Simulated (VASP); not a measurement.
# O (Fm-3m) in VASP: a series of runs

Aim: see how the results for O move with the level of theory and the settings. Levels: LDA, PBEsol, r2SCAN. Tasks: electric field gradients.

Program: VASP 6.6.1. These are calculated values, not measurements. Logs are shortened: lines on timing, memory, paths and dates and some standing lists are left out, and cuts for length are marked.

**1. The cell of the first run**

Symmetry: Fm-3m, No. 225, cubic system. The conventional cell has a = 3.173 Å, b = 3.173 Å, c = 3.173 Å, α = 90.00°, β = 90.00°, γ = 90.00°. O (site symmetry m-3m) has 12 O at 2.24 Å within 3.0 Å.

**2. Electric field gradients, LDA**

Input file INCAR:

```
SYSTEM = O
PREC = Accurate ; ENCUT = 520
EDIFF = 1E-8 ; ISMEAR = -1
SIGMA = 0.03 ; LREAL = .False.
LASPH = .True. ; NELM = 120
ALGO = Normal ; ISIF = 2
LWAVE = .False. ; LCHARG = .False.
LEFG = .True. ; NBANDS = 9
GGA_COMPAT = .False.
```

Input file KPOINTS:

```
regular mesh
0
Gamma
  16 16 16
  0 0 0
```

Input file POSCAR:

```
O
1.0
    0.0000000000      1.5863868670      1.5863868670
    1.5863868670      0.0000000000      1.5863868670
    1.5863868670      1.5863868670      0.0000000000
O
1
Direct
    0.0000000000      0.0000000000      0.0000000000
```

Potentials or basis: VASP PAW LDA potentials, release 64 (O).

Started as:

```
$ cat potpaw_LDA.64/O/POTCAR > POTCAR
$ mpirun -np 1 vasp_std > vasp.out
```

OUTCAR:

```text
SYSTEM = O
   PREC = Accurate
   ENCUT = 520
   EDIFF = 1E-8
   ISMEAR = -1
   LREAL = .False.
   LASPH = .True.
   NELM = 120
   ISIF = 2

 ion  position               nearest neighbor table
   1  0.000  0.000  0.000-

  LATTYP: Found a face centered cubic cell.
 ALAT       =     3.1727737340

  Lattice vectors:

 A1 = (   0.0000000000,   1.5863868670,   1.5863868670)
 A2 = (   1.5863868670,   0.0000000000,   1.5863868670)
 A3 = (   1.5863868670,   1.5863868670,   0.0000000000)

Analysis of symmetry for initial positions (statically):
=====================================================================
 Subroutine PRICEL returns:
 Original cell was already a primitive cell.

 Routine SETGRP: Setting up the symmetry group for a
 face centered cubic supercell.

 Subroutine GETGRP returns: Found 48 space group operations
 (whereof 48 operations were pure point group operations)
 out of a pool of 48 trial point group operations.

The static configuration has the point symmetry O_h .

Analysis of symmetry for dynamics (positions and initial velocities):
=====================================================================
 Subroutine PRICEL returns:
 Original cell was already a primitive cell.

 Routine SETGRP: Setting up the symmetry group for a
 face centered cubic supercell.

 Subroutine GETGRP returns: Found 48 space group operations
 (whereof 48 operations were pure point group operations)
 out of a pool of 48 trial point group operations.

The dynamic configuration has the point symmetry O_h .

 Subroutine INISYM returns: Found 48 space group operations
 (whereof 48 operations are pure point group operations),
 and found     1 'primitive' translations

----------------------------------------------------------------------------------------

                                     Primitive cell

  volume of cell :       7.9847

  direct lattice vectors                    reciprocal lattice vectors
     0.000000000  1.586386867  1.586386867    -0.315181631  0.315181631  0.315181631
[... 119 lines left out ...]
 NGX is ok and might be reduce to    18
   NGX =  9   NGY =  9   NGZ =  9

 number of electron       6.0000004 magnetization

 Free energy of the ion-electron system (eV)
  ---------------------------------------------------
  ext. energy  EPLUGINS =         0.00000000
  ---------------------------------------------------
  free energy    TOTEN  =        -3.06372028 eV

  energy without entropy =       -3.06067108  energy(sigma->0) =       -3.06219568

 E-fermi :   1.6636     XC(G=0): -12.6575

 val. band max:        1.6620213179   @ k =  -0.3750   0.1250   0.0000
 cond. band min:       1.6637418371   @ k =   0.3125   0.3125   0.0000
 fundamental gap:      0.0017205192
 Fermi energy:         1.6636425246

 k-point     1 :       0.0000    0.0000    0.0000
  band No.  band energies     occupation
      1     -19.2009      2.00000
      2       3.5341      0.00000
      3       3.5341      0.00000
      4       3.5341      0.00000
      5      19.7776      0.00000
      6      35.9254      0.00000
      7      35.9254      0.00000
      8      35.9254      0.00000
      9      40.4442      0.00000
[... 265 lines left out ...]
 k-point    24 :      -0.0625    0.0625    0.0000
  band No.  band energies     occupation
      1     -18.8997      2.00000
      2       2.7995      0.00000
      3       3.3017      0.00000
      4       3.5104      0.00000
      5      20.2933      0.00000
      6      32.9041      0.00000
      7      35.9369      0.00000
      8      36.3815      0.00000
      9      43.1948      0.00000

 [... further k-points ...]

------------------------ aborting loop because EDIFF is reached ----------------------------------------

  FORCE on cell =-STRESS in cart. coord.  units (eV):
  Direction    XX          YY          ZZ          XY          YZ          ZX
  --------------------------------------------------------------------------------------
  -------------------------------------------------------------------------------------
  Total       -0.8265595     -0.8265595     -0.8265595     -0.0000000      0.0000000      0.0000000
  in kB     -165.8545479   -165.8545479   -165.8545479     -0.0000000      0.0000000      0.0000000
  external PRESSURE =    -165.8545479 kB  Pullay stress =       0.0000000 kB

 VOLUME and BASIS-vectors are now :
 -----------------------------------------------------------------------------
  energy-cutoff  :      520.00
  volume of cell :        7.98
      direct lattice vectors                 reciprocal lattice vectors
     0.000000000  1.586386867  1.586386867    -0.315181631  0.315181631  0.315181631
     1.586386867  0.000000000  1.586386867     0.315181631 -0.315181631  0.315181631
     1.586386867  1.586386867  0.000000000     0.315181631  0.315181631 -0.315181631

 POSITION                                       TOTAL-FORCE (eV/Angst)
 -----------------------------------------------------------------------------------
      0.00000      0.00000      0.00000         0.000000      0.000000      0.000000
 -----------------------------------------------------------------------------------
    total drift:                                0.000000      0.000000      0.000000

  FREE ENERGIE OF THE ION-ELECTRON SYSTEM (eV)
  ---------------------------------------------------
  free  energy   TOTEN  =        -3.0637202761 eV

  energy  without entropy=       -3.0606710771  energy(sigma->0) =       -3.06219568

 Electric field gradients (V/A^2)
---------------------------------------------------------------------
 ion       V_xx      V_yy      V_zz      V_xy      V_xz      V_yz
---------------------------------------------------------------------
   1      -0.000    -0.000    -0.000    -0.001    -0.001    -0.001
---------------------------------------------------------------------

 Electric field gradients after diagonalization (V/A^2)
 (convention: |V_zz| > |V_xx| > |V_yy|)
----------------------------------------------------------------------
 ion       V_xx      V_yy      V_zz     asymmetry (V_yy - V_xx)/ V_zz
----------------------------------------------------------------------
   1       0.001     0.001    -0.002       0.000
----------------------------------------------------------------------

           NMR quadrupolar parameters

 Cq : quadrupolar parameter    Cq=e*Q*V_zz/h
 eta: asymmetry parameters     (V_yy - V_xx)/ V_zz
 Q  : nuclear electric quadrupole moment in mb (millibarn)
----------------------------------------------------------------------
 ion       Cq(MHz)       eta       Q (mb)
----------------------------------------------------------------------
   1      -0.000       0.000       1.000
----------------------------------------------------------------------
```

stdout:

```text
POSCAR found type information on POSCAR O
 POSCAR found :  1 types and       1 ions
 scaLAPACK will be used
 LDA part: xc-table for (Slater(with rela. corr.)+CA(PZ))
 , standard interpolation
 POSCAR, INCAR and KPOINTS ok, starting setup
 FFT: planning ... GRIDC
 FFT: planning ... GRID_SOFT
 FFT: planning ... GRID
 WAVECAR not read
 entering main loop
ion   1
```

It took 4.3 s on 1 thread of Intel Xeon 6975P-C (Granite Rapids), shared host; peak memory 0.11 GiB.

What came out:

```
Free energy                             : -3.0637 eV
Pressure                                : -16.6 GPa
Band gap on the k mesh                  : zero (bands 3 and 4 overlap by 3.42 eV)
Largest electric field gradient by atom : under 0.05 V/Å² on every atom
```

Levels at points of the mesh, in eV from the Fermi level:
```csv
k point,band 1,band 2,band 3,band 4,band 5,band 6,band 7
"(0.00, 0.00, 0.00)",-20.86,1.87,1.87,1.87,18.11,34.26,34.26
"(0.50, 0.00, 0.00)",-16.47,-6.79,1.08,1.08,21.36,24.48,31.84
"(0.50, 0.50, 0.00)",-15.01,-5.70,-0.74,-0.74,16.69,21.51,28.99
```

Caveat: the cell stands under tension.

**3. Electric field gradients, PBEsol**

Input file INCAR:

```
SYSTEM = O
PREC = Accurate
ENCUT = 520
EDIFF = 1E-8
ISMEAR = -1
SIGMA = 0.03
LREAL = .FALSE.
LASPH = .TRUE.
NELM = 120
ALGO = Normal
ISIF = 2
LWAVE = .FALSE.
LCHARG = .FALSE.
GGA = PS
LEFG = .TRUE.
NBANDS = 9
GGA_COMPAT = .FALSE.
```

Input file KPOINTS:

```
Automatic mesh
0
G
  16 16 16
  0 0 0
```

POSCAR is that of step 2.

Potentials or basis: VASP PAW PBE potentials, release 64 (O).

Started as:

```
$ cat potpaw_PBE.64/O/POTCAR > POTCAR
$ mpirun -np 1 vasp_std > vasp.out
```

OUTCAR:

```text
SYSTEM = O
   PREC = Accurate
   ENCUT = 520
   EDIFF = 1E-8
   ISMEAR = -1
   LREAL = .FALSE.
   LASPH = .TRUE.
   NELM = 120
   ISIF = 2
   GGA = PS

 ion  position               nearest neighbor table
   1  0.000  0.000  0.000-

  LATTYP: Found a face centered cubic cell.
 ALAT       =     3.1727737340

  Lattice vectors:

 A1 = (   0.0000000000,   1.5863868670,   1.5863868670)
[... 495 lines left out ...]
    total drift:                                0.000000     -0.000000      0.000000

  FREE ENERGIE OF THE ION-ELECTRON SYSTEM (eV)
  ---------------------------------------------------
  free  energy   TOTEN  =        -2.6364279886 eV

  energy  without entropy=       -2.6333954739  energy(sigma->0) =       -2.63491173

 Electric field gradients (V/A^2)
---------------------------------------------------------------------
 ion       V_xx      V_yy      V_zz      V_xy      V_xz      V_yz
---------------------------------------------------------------------
   1       0.000     0.000     0.000    -0.001    -0.001    -0.001
---------------------------------------------------------------------

 Electric field gradients after diagonalization (V/A^2)
 (convention: |V_zz| > |V_xx| > |V_yy|)
----------------------------------------------------------------------
 ion       V_xx      V_yy      V_zz     asymmetry (V_yy - V_xx)/ V_zz
----------------------------------------------------------------------
   1       0.001     0.001    -0.002       0.000
----------------------------------------------------------------------

           NMR quadrupolar parameters

 Cq : quadrupolar parameter    Cq=e*Q*V_zz/h
 eta: asymmetry parameters     (V_yy - V_xx)/ V_zz
 Q  : nuclear electric quadrupole moment in mb (millibarn)
----------------------------------------------------------------------
 ion       Cq(MHz)       eta       Q (mb)
----------------------------------------------------------------------
   1      -0.000       0.000       1.000
----------------------------------------------------------------------
```

OSZICAR:

```text
N       E                     dE             d eps       ncg     rms          rms(c)
DAV:   1     0.447802182749E+01    0.44780E+01   -0.36363E+03  2866   0.643E+02
DAV:   2    -0.259279218449E+01   -0.70708E+01   -0.66780E+01  3111   0.806E+01
DAV:   3    -0.264569428007E+01   -0.52902E-01   -0.52372E-01  2810   0.534E+00
DAV:   4    -0.264572584137E+01   -0.31561E-04   -0.31561E-04  2804   0.170E-01
DAV:   5    -0.264572586722E+01   -0.25843E-07   -0.26192E-07  2767   0.453E-03    0.647E-01
DAV:   6    -0.263710619601E+01    0.86197E-02   -0.19067E-02  2688   0.102E+00    0.221E-01
DAV:   7    -0.263632989117E+01    0.77630E-03   -0.46137E-03  2691   0.513E-01    0.596E-02
DAV:   8    -0.263642811926E+01   -0.98228E-04   -0.37863E-05  2688   0.633E-02    0.364E-03
DAV:   9    -0.263642810556E+01    0.13694E-07   -0.12999E-07  2778   0.360E-03    0.123E-03
DAV:  10    -0.263642799205E+01    0.11351E-06   -0.31254E-08  2736   0.170E-03    0.873E-05
DAV:  11    -0.263642798860E+01    0.34527E-08   -0.67259E-10  1474   0.221E-04
   1 F= -.26364280E+01 E0= -.26349117E+01  d E =-.303251E-02
```

stdout:

```text
POSCAR found type information on POSCAR O
 POSCAR found :  1 types and       1 ions
 scaLAPACK will be used
 -----------------------------------------------------------------------------
|                                                                             |
|                                                                             |
|     You enforced a specific xc type in the INCAR file but a different       |
|     I HOPE YOU KNOW WHAT YOU ARE DOING!                                     |
|                                                                             |
 -----------------------------------------------------------------------------

 LDA part: xc-table for (Slater+PW92), standard interpolation
 POSCAR, INCAR and KPOINTS ok, starting setup
 FFT: planning ... GRIDC
 FFT: planning ... GRID_SOFT
 FFT: planning ... GRID
 WAVECAR not read
 entering main loop
ion   1
```

It took 4.2 s on 1 thread of Intel Xeon 6975P-C (Granite Rapids), shared host; peak memory 0.11 GiB.

Results:

* Free energy: -2.6364 eV
* Pressure: -10.1 GPa
* Band gap on the k mesh: zero (bands 3 and 4 overlap by 3.41 eV)
* Largest electric field gradient by atom: under 0.05 V/Å² on every atom

Caveat: the cell stands under tension; the PAW data sets were made with another functional, which shifts forces and pressure a little.

**4. Electric field gradients, PBEsol (7.67 Å³/atom)**

This run uses another cell than the first one, of 7.67 Å³/atom.

Input file INCAR:

```
PREC = Accurate ; ENCUT = 520
EDIFF = 1E-8 ; ISMEAR = -1
SIGMA = 0.03 ; LREAL = False
LASPH = True ; NELM = 120
ALGO = Normal ; ISIF = 2
LWAVE = False ; LCHARG = False
GGA = PS ; LEFG = True
NBANDS = 9 ; GGA_COMPAT = False
```

Input file KPOINTS:

```
Automatic mesh
0
Gamma
  16 16 16
```

Input file POSCAR:

```
O
1.0
    0.0000000000      1.5649465784      1.5649465784
    1.5649465784      0.0000000000      1.5649465784
    1.5649465784      1.5649465784      0.0000000000
O
1
Direct
    0.0000000000      0.0000000000      0.0000000000
```

Potentials or basis: VASP PAW PBE potentials, release 64 (O).

Started as:

```
$ cat potpaw_PBE.64/O/POTCAR > POTCAR
$ mpirun -np 1 vasp_std > vasp.out
```

OUTCAR:

```text
PREC = Accurate
   ENCUT = 520
   EDIFF = 1E-8
   ISMEAR = -1
   LREAL = False
   LASPH = True
   NELM = 120
   ISIF = 2
   GGA = PS

 ion  position               nearest neighbor table
   1  0.000  0.000  0.000-

  LATTYP: Found a face centered cubic cell.
 ALAT       =     3.1298931568

  Lattice vectors:

 A1 = (   0.0000000000,   1.5649465784,   1.5649465784)
 A2 = (   1.5649465784,   0.0000000000,   1.5649465784)
 A3 = (   1.5649465784,   1.5649465784,   0.0000000000)

Analysis of symmetry for initial positions (statically):
=====================================================================
 Subroutine PRICEL returns:
 Original cell was already a primitive cell.

 Routine SETGRP: Setting up the symmetry group for a
 face centered cubic supercell.
[... 468 lines left out ...]
  in kB      -45.1974094    -45.1974094    -45.1974094      0.0000000      0.0000000     -0.0000000
  external PRESSURE =     -45.1974094 kB  Pullay stress =       0.0000000 kB

 VOLUME and BASIS-vectors are now :
 -----------------------------------------------------------------------------
  energy-cutoff  :      520.00
  volume of cell :        7.67
      direct lattice vectors                 reciprocal lattice vectors
     0.000000000  1.564946578  1.564946578    -0.319499724  0.319499724  0.319499724
     1.564946578  0.000000000  1.564946578     0.319499724 -0.319499724  0.319499724
     1.564946578  1.564946578  0.000000000     0.319499724  0.319499724 -0.319499724

 POSITION                                       TOTAL-FORCE (eV/Angst)
 -----------------------------------------------------------------------------------
      0.00000      0.00000      0.00000        -0.000000      0.000000      0.000000
 -----------------------------------------------------------------------------------
    total drift:                                0.000000      0.000000     -0.000000

  FREE ENERGIE OF THE ION-ELECTRON SYSTEM (eV)
  ---------------------------------------------------
  free  energy   TOTEN  =        -2.6500804151 eV

  energy  without entropy=       -2.6472476389  energy(sigma->0) =       -2.64866403

 Electric field gradients (V/A^2)
---------------------------------------------------------------------
 ion       V_xx      V_yy      V_zz      V_xy      V_xz      V_yz
---------------------------------------------------------------------
   1      -0.000    -0.000     0.000     0.002     0.002     0.002
---------------------------------------------------------------------

 Electric field gradients after diagonalization (V/A^2)
 (convention: |V_zz| > |V_xx| > |V_yy|)
----------------------------------------------------------------------
 ion       V_xx      V_yy      V_zz     asymmetry (V_yy - V_xx)/ V_zz
----------------------------------------------------------------------
   1      -0.002    -0.002     0.005       0.000
----------------------------------------------------------------------

           NMR quadrupolar parameters

 Cq : quadrupolar parameter    Cq=e*Q*V_zz/h
 eta: asymmetry parameters     (V_yy - V_xx)/ V_zz
 Q  : nuclear electric quadrupole moment in mb (millibarn)
----------------------------------------------------------------------
 ion       Cq(MHz)       eta       Q (mb)
----------------------------------------------------------------------
   1       0.000       0.000       1.000
----------------------------------------------------------------------
```

OSZICAR:

```text
N       E                     dE             d eps       ncg     rms          rms(c)
DAV:   1     0.504986497345E+01    0.50499E+01   -0.35857E+03  2859   0.643E+02
DAV:   2    -0.259646977733E+01   -0.76463E+01   -0.72129E+01  3077   0.843E+01
DAV:   3    -0.265662404541E+01   -0.60154E-01   -0.59393E-01  2823   0.594E+00
DAV:   4    -0.265665706918E+01   -0.33024E-04   -0.33024E-04  2821   0.183E-01
DAV:   5    -0.265665709454E+01   -0.25362E-07   -0.25350E-07  2775   0.457E-03    0.568E-01
DAV:   6    -0.265048245042E+01    0.61746E-02   -0.13778E-02  2691   0.871E-01    0.203E-01
DAV:   7    -0.264998207396E+01    0.50038E-03   -0.34546E-03  2692   0.448E-01    0.575E-02
DAV:   8    -0.265008055800E+01   -0.98484E-04   -0.34042E-05  2690   0.588E-02    0.347E-03
DAV:   9    -0.265008055837E+01   -0.37670E-09   -0.11692E-07  2771   0.345E-03    0.132E-03
DAV:  10    -0.265008041759E+01    0.14078E-06   -0.32482E-08  2724   0.166E-03    0.817E-05
DAV:  11    -0.265008041507E+01    0.25183E-08   -0.29524E-10  1480   0.170E-04
   1 F= -.26500804E+01 E0= -.26486640E+01  d E =-.283278E-02
```

Run time: 2.5 s. Hardware: 1 thread of Intel Xeon 6975P-C (Granite Rapids), shared host; peak memory 0.11 GiB.

What came out:

| Property | Result |
| --- | --- |
| Free energy | -2.6501 eV |
| Pressure | -4.5 GPa |
| Band gap on the k mesh | zero (bands 3 and 4 overlap by 3.64 eV) |
| Largest electric field gradient by atom | under 0.05 V/Å² on every atom |

Levels at points of the mesh, in eV from the Fermi level:
```tsv
k point	band 1	band 2	band 3	band 4	band 5	band 6	band 7
(0.00, 0.00, 0.00)	-21.52	1.98	1.98	1.98	18.75	34.85	34.85
(0.50, 0.00, 0.00)	-16.89	-7.15	1.14	1.14	21.81	25.25	32.37
(0.50, 0.50, 0.00)	-15.34	-6.01	-0.78	-0.78	16.87	21.74	29.98
```

Caveat: the cell stands under tension; the PAW data sets were made with another functional, which shifts forces and pressure a little.

[end of part 1 of 2]
